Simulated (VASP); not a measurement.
# ZnCd2Te2S (Pmm2) in VASP: single point with PBE

Aim: the single point of ZnCd2Te2S with PBE.

All numbers are computed with VASP 6.6.1; they aren't measurements. Logs are shortened: lines on timing, memory, paths and dates and some standing lists are left out, and cuts for length are marked.

### Step 1. The cell of the first run

The structure is orthorhombic, space group Pmm2 (No. 25). The conventional cell has a = 3.819 Å, b = 4.073 Å, c = 10.430 Å, α = 90.00°, β = 90.00°, γ = 90.00°. Within 4.1 Å of Zn (site symmetry mm2) lie 6 Te at 2.97 to 3.00 Å and 3 Cd at 3.06 to 4.04 Å and 4 Zn at 3.82 to 4.07 Å. Cd (site symmetry mm2) has 2 S at 2.48 Å and 1 Zn at 3.06 Å and 4 Te at 3.41 Å within 3.5 Å. Cd (site symmetry mm2) has 1 S at 2.46 Å and 4 Te at 3.05 Å within 3.3 Å. Te (site symmetry mm2) has 4 Zn at 3.00 Å and 4 Cd at 3.41 Å and 6 Te at 3.82 to 4.07 Å and 2 S at 3.88 Å within 4.1 Å. Within 4.1 Å of Te (site symmetry mm2) lie 2 Zn at 2.97 Å and 4 Cd at 3.05 Å and 6 Te at 3.82 to 4.07 Å. S (site symmetry mm2) has 3 Cd at 2.46 to 2.48 Å within 3.3 Å.

The cell was generated, and may not be a known phase.

### Step 2. Single point, PBE

INCAR reads:

```
ALGO = Normal ; EDIFF = 1E-6
ENCUT = 520 ; GGA = PE
ISIF = 2 ; ISMEAR = 0
LASPH = T ; LCHARG = F
LREAL = F ; LWAVE = F
NBANDS = 36 ; NELM = 80
PREC = Accurate ; SIGMA = 0.1
```

KPOINTS reads:

```
k-points
0
Gamma
  10 10 4
```

POSCAR reads:

```
ZnCd2Te2S
1.0
    3.8187372184      0.0000000000      0.0000000000
    0.0000000000      4.0730816179      0.0000000000
    0.0000000000      0.0000000000     10.4296319116
Zn Cd Te S
1 2 2 1
Direct
    0.5000000000      0.5000000000      0.1293631286
    0.5000000000      0.5000000000      0.8360847880
    0.5000000000      0.0000000000      0.4638660276
    0.0000000000      0.0000000000      0.0235185573
    0.0000000000      0.5000000000      0.3470575482
    0.5000000000      0.0000000000      0.7001099503
```

Potentials or basis: VASP PAW PBE potentials, release 64 (Zn, Cd, Te, S).

Launch:

```bash
$ cat potpaw_PBE.64/Zn/POTCAR potpaw_PBE.64/Cd/POTCAR potpaw_PBE.64/Te/POTCAR potpaw_PBE.64/S/POTCAR > POTCAR
$ mpirun -np 1 vasp_std > vasp.out
```

OUTCAR:

```text
EDIFF = 1E-6
   ENCUT = 520
   GGA = PE
   ISIF = 2
   ISMEAR = 0
   LASPH = T
   LREAL = F
   NELM = 80
   PREC = Accurate

 ion  position               nearest neighbor table
   1  0.500  0.500  0.129-   5 2.97   5 2.97   4 3.00   4 3.00   4 3.00   4 3.00   2 3.06
   2  0.500  0.500  0.836-   6 2.48   6 2.48   1 3.06   4 3.41   4 3.41   4 3.41   4 3.41
   3  0.500  0.000  0.464-   6 2.46   5 3.05   5 3.05   5 3.05   5 3.05
   4  0.000  0.000  0.024-   1 3.00   1 3.00   1 3.00   1 3.00   2 3.41   2 3.41   2 3.41   2 3.41

   5  0.000  0.500  0.347-   1 2.97   1 2.97   3 3.05   3 3.05   3 3.05   3 3.05
   6  0.500  0.000  0.700-   3 2.46   2 2.48   2 2.48

  LATTYP: Found a simple orthorhombic cell.
 ALAT       =     3.8187372184
 B/A-ratio  =     1.0666043210
 C/A-ratio  =     2.7311729808

  Lattice vectors:

 A1 = (   3.8187372184,   0.0000000000,   0.0000000000)
 A2 = (   0.0000000000,   4.0730816179,   0.0000000000)
 A3 = (   0.0000000000,   0.0000000000,  10.4296319116)

Analysis of symmetry for initial positions (statically):
=====================================================================
 Subroutine PRICEL returns:
 Original cell was already a primitive cell.

 Routine SETGRP: Setting up the symmetry group for a
 simple orthorhombic supercell.

 Subroutine GETGRP returns: Found  4 space group operations
 (whereof  4 operations were pure point group operations)
 out of a pool of  8 trial point group operations.

The static configuration has the point symmetry C_2v.

Analysis of symmetry for dynamics (positions and initial velocities):
=====================================================================
 Subroutine PRICEL returns:
 Original cell was already a primitive cell.

 Routine SETGRP: Setting up the symmetry group for a
 simple orthorhombic supercell.

 Subroutine GETGRP returns: Found  4 space group operations
 (whereof  4 operations were pure point group operations)
 out of a pool of  8 trial point group operations.

The dynamic configuration has the point symmetry C_2v.

 Subroutine INISYM returns: Found  4 space group operations
 (whereof  4 operations are pure point group operations),
 and found     1 'primitive' translations

----------------------------------------------------------------------------------------

                                     Primitive cell

  volume of cell :     162.2228

  direct lattice vectors                    reciprocal lattice vectors
     3.818737218  0.000000000  0.000000000     0.261866670  0.000000000  0.000000000
     0.000000000  4.073081618  0.000000000     0.000000000  0.245514353  0.000000000
     0.000000000  0.000000000 10.429631912     0.000000000  0.000000000  0.095880661

  length of vectors
     3.818737218  4.073081618 10.429631912     0.261866670  0.245514353  0.095880661

  position of ions in fractional coordinates (direct lattice)
     0.500000000  0.500000000  0.129363129
     0.500000000  0.500000000  0.836084788
     0.500000000  0.000000000  0.463866028
     0.000000000  0.000000000  0.023518557
     0.000000000  0.500000000  0.347057548
     0.500000000  0.000000000  0.700109950

  ion indices of the primitive-cell ions
   primitive index   ion index
                 1           1
                 2           2
                 3           3
                 4           4
                 5           5
                 6           6

----------------------------------------------------------------------------------------

 KPOINTS: k-points

Automatic generation of k-mesh.
 Grid dimensions read from file:
 generate k-points for:   10   10    4

 Generating k-lattice:

  Cartesian coordinates                     Fractional coordinates (reciprocal lattice)
     0.026186667  0.000000000  0.000000000     0.100000000  0.000000000  0.000000000
     0.000000000  0.024551435  0.000000000     0.000000000  0.100000000  0.000000000
     0.000000000  0.000000000  0.023970165     0.000000000  0.000000000  0.250000000

  Length of vectors
     0.026186667  0.024551435  0.023970165

  Shift w.r.t. Gamma in fractional coordinates (k-lattice)
     0.000000000  0.000000000  0.000000000

 Subroutine IBZKPT returns following result:
 ===========================================

 Found    108 irreducible k-points:

 Following reciprocal coordinates:
            Coordinates               Weight
  0.000000  0.000000  0.000000      1.000000
  0.100000  0.000000  0.000000      2.000000
  0.200000  0.000000  0.000000      2.000000
  0.300000  0.000000  0.000000      2.000000
  0.400000  0.000000  0.000000      2.000000
  0.500000  0.000000  0.000000      1.000000
[... 16 lines left out ...]
  0.400000  0.300000  0.000000      4.000000
  0.500000  0.300000  0.000000      2.000000
 [... further k-points ...]
   k-points           NKPTS =    108   k-points in BZ     NKDIM =    108   number of bands    NBANDS=     36
   number of dos      NEDOS =    301   number of ions     NIONS =      6
   total plane-waves  NPLWV =  67200
   dimension x,y,z NGX =    28 NGY =   30 NGZ =   80
   dimension x,y,z NGXF=    56 NGYF=   60 NGZF=  160
   ions per type =               1   2   2   1
   NGX,Y,Z   is equivalent  to a cutoff of  12.19, 12.24, 12.75 a.u.
   NGXF,Y,Z  is equivalent  to a cutoff of  24.38, 24.49, 25.50 a.u.
 SYSTEM =  unknown system
   PREC   = accura    normal or accurate (medium, high low for compatibility)
   ISTART =      0    job   : 0-new  1-cont  2-samecut
   ICHARG =      2    charge: 1-file 2-atom 10-const
   ISPIN  =      1    spin polarized calculation?
   LNONCOLLINEAR =      F non collinear calculations
   LSORBIT =      F    spin-orbit coupling
   LASPH  =      T    aspherical Exc in radial PAW
   ENCUT  =  520.0 eV  38.22 Ry    6.18 a.u.   7.10  7.57 19.39*2*pi/ulx,y,z
   NELM   =     80;   NELMIN=  2; NELMDL= -5     # of ELM steps
   EDIFF  = 0.1E-05   stopping-criterion for ELM
   LREAL  =      F    real-space projection
   EDIFFG = 0.1E-04   stopping-criterion for IOM
   NSW    =      0    number of steps for IOM
   IBRION =     -1    ionic relax: 0-MD 1-quasi-New 2-CG
   NFREE  =      0    steps in history (QN), initial steepest desc. (CG)
   ISIF   =      2    stress and relaxation
   ISYM   =      2    0-nonsym 1-usesym 2-fastsym
   POTIM  = 0.5000    time-step for ionic-motion
   TEBEG  =    0.0;   TEEND  =   0.0 temperature during run
   PSTRESS=    0.0 pullay stress
   NELECT =      54.0000    total number of electrons
   NUPDOWN=      -1.0000    fix difference up-down
   EMIN   =  10.00;   EMAX   =-10.00  energy-range for DOS
   EFERMI =   0.00;   METHOD = LEGACY
   ISMEAR =     0;   SIGMA  =   0.10  broadening in eV -4-tet -1-fermi 0-gaus
   EFERMI_NEDOS =   21; number of points for ismear=-14 and -15
   IALGO  =     38    algorithm
   IMIX   =      4    mixing-type and parameters
     AMIX     =   0.40;   BMIX     =  1.00
     AMIX_MAG =   1.60;   BMIX_MAG =  1.00
  volume/ion in A,a.u.               =      27.04       182.46
  Fermi-wavevector in a.u.,A,eV,Ry     =   1.134581  2.144047 17.514423  1.287274
  Thomas-Fermi vector in A             =   2.271285
   LORBIT       =      0    0 simple, 1 ext, 2 COOP (PROOUT), +10 PAW based schemes
   GGA     = PE    functional components
   LHFCALC =     F    Hartree Fock is set to
   AEXX    =    0.0000 exact exchange contribution
   IVDW    =     0    specifies the selected vdW correction
   LEPSILON=     F    determine dielectric tensor
   LRPA    =     F    only Hartree local field effects (RPA)
 non-spin polarized calculation
 Gauss-broadening in eV      SIGMA  =   0.10
  energy-cutoff  :      520.00
  volume of cell :      162.22
 maximum number of plane-waves:      4394
   NGX = 15   NGY = 15   NGZ = 39

 number of electron      53.9999980 magnetization

 Free energy of the ion-electron system (eV)
  ---------------------------------------------------
  ext. energy  EPLUGINS =         0.00000000
  ---------------------------------------------------
  free energy    TOTEN  =       -13.62495100 eV

  energy without entropy =      -13.61256688  energy(sigma->0) =      -13.61875894

 E-fermi :   3.1760     XC(G=0):  -9.4113

 val. band max:        3.1714302063   @ k =   0.5000   0.4000   0.2500
 cond. band min:       3.1802980815   @ k =   0.5000   0.1000   0.0000
 fundamental gap:      0.0088678752
 Fermi energy:         3.1759972220

 k-point     1 :       0.0000    0.0000    0.0000
  band No.  band energies     occupation
      1      -9.2086      2.00000
      2      -8.5105      2.00000
      3      -7.9606      2.00000
      4      -5.4584      2.00000
      5      -5.3639      2.00000
      6      -5.2436      2.00000
[... 28 lines left out ...]
     35       9.2803      0.00000
     36       9.7117      0.00000

 k-point     2 :       0.1000    0.0000    0.0000
  band No.  band energies     occupation
      1      -9.1808      2.00000
      2      -8.4507      2.00000
      3      -7.9016      2.00000
      4      -5.4523      2.00000
      5      -5.3616      2.00000
      6      -5.2332      2.00000
[... 28 lines left out ...]
     35       9.0947      0.00000
     36       9.7203      0.00000

 k-point     3 :       0.2000    0.0000    0.0000
  band No.  band energies     occupation
      1      -9.1096      2.00000
      2      -8.2782      2.00000
      3      -7.7372      2.00000
      4      -5.4379      2.00000
      5      -5.3555      2.00000
      6      -5.2135      2.00000
[... 28 lines left out ...]
     35       9.4801      0.00000
     36       9.5637      0.00000
[... 742 lines left out ...]
 k-point    23 :       0.4000    0.3000    0.0000
  band No.  band energies     occupation
      1      -8.8533      2.00000
      2      -7.5346      2.00000
      3      -7.1334      2.00000
      4      -5.3450      2.00000
      5      -5.2494      2.00000
      6      -5.2407      2.00000
[... 28 lines left out ...]
     35       9.0005      0.00000
     36       9.8139      0.00000

 k-point    24 :       0.5000    0.3000    0.0000
  band No.  band energies     occupation
      1      -8.8325      2.00000
      2      -7.4567      2.00000
      3      -7.0571      2.00000
      4      -5.3465      2.00000
      5      -5.2559      2.00000
      6      -5.2426      2.00000
[... 28 lines left out ...]
     35       9.1232      0.00000
     36       9.5728      0.00000

 [... further k-points ...]

------------------------ aborting loop because EDIFF is reached ----------------------------------------

  FORCE on cell =-STRESS in cart. coord.  units (eV):
  Direction    XX          YY          ZZ          XY          YZ          ZX
  --------------------------------------------------------------------------------------
  -------------------------------------------------------------------------------------
  Total        0.0740532      0.2525781      0.2199569      0.0000000      0.0000000      0.0000000
  in kB        0.7313793      2.4945624      2.1723826      0.0000000      0.0000000      0.0000000
  external PRESSURE =       1.7994414 kB  Pullay stress =       0.0000000 kB

 VOLUME and BASIS-vectors are now :
 -----------------------------------------------------------------------------
  energy-cutoff  :      520.00
  volume of cell :      162.22
      direct lattice vectors                 reciprocal lattice vectors
     3.818737218  0.000000000  0.000000000     0.261866670  0.000000000  0.000000000
     0.000000000  4.073081618  0.000000000     0.000000000  0.245514353  0.000000000
     0.000000000  0.000000000 10.429631912     0.000000000  0.000000000  0.095880661

 POSITION                                       TOTAL-FORCE (eV/Angst)
 -----------------------------------------------------------------------------------
      1.90937      2.03654      1.34921         0.000000      0.000000      0.003438
      1.90937      2.03654      8.72006         0.000000      0.000000      0.039181
      1.90937      0.00000      4.83795         0.000000      0.000000     -0.026025
      0.00000      0.00000      0.24529         0.000000      0.000000      0.000628
      0.00000      2.03654      3.61968         0.000000      0.000000     -0.010507
      1.90937      0.00000      7.30189         0.000000      0.000000     -0.006716
 -----------------------------------------------------------------------------------
    total drift:                                0.000000      0.000000      0.000414

  FREE ENERGIE OF THE ION-ELECTRON SYSTEM (eV)
  ---------------------------------------------------
  free  energy   TOTEN  =       -13.6249510021 eV

  energy  without entropy=      -13.6125668811  energy(sigma->0) =      -13.61875894
```

Wall time 11 min (1 thread of Intel Xeon 8481C, shared host); peak memory 0.7 GiB.

What came out:

```
Free energy            : -13.6250 eV
Pressure               : 0.2 GPa
Largest force          : 0.039 eV/Å
Band gap on the k mesh : zero (bands 27 and 28 overlap by 1.22 eV)
```

Forces in eV/Å, atoms in the order of the input:
```
Zn   0.000  0.000  0.003
Cd   0.000  0.000  0.039
Cd   0.000  0.000 -0.026
Te   0.000  0.000  0.001
Te   0.000  0.000 -0.011
S    0.000  0.000 -0.007
```

Caveat: spin-orbit coupling is left out, which moves the levels of the heavy elements.
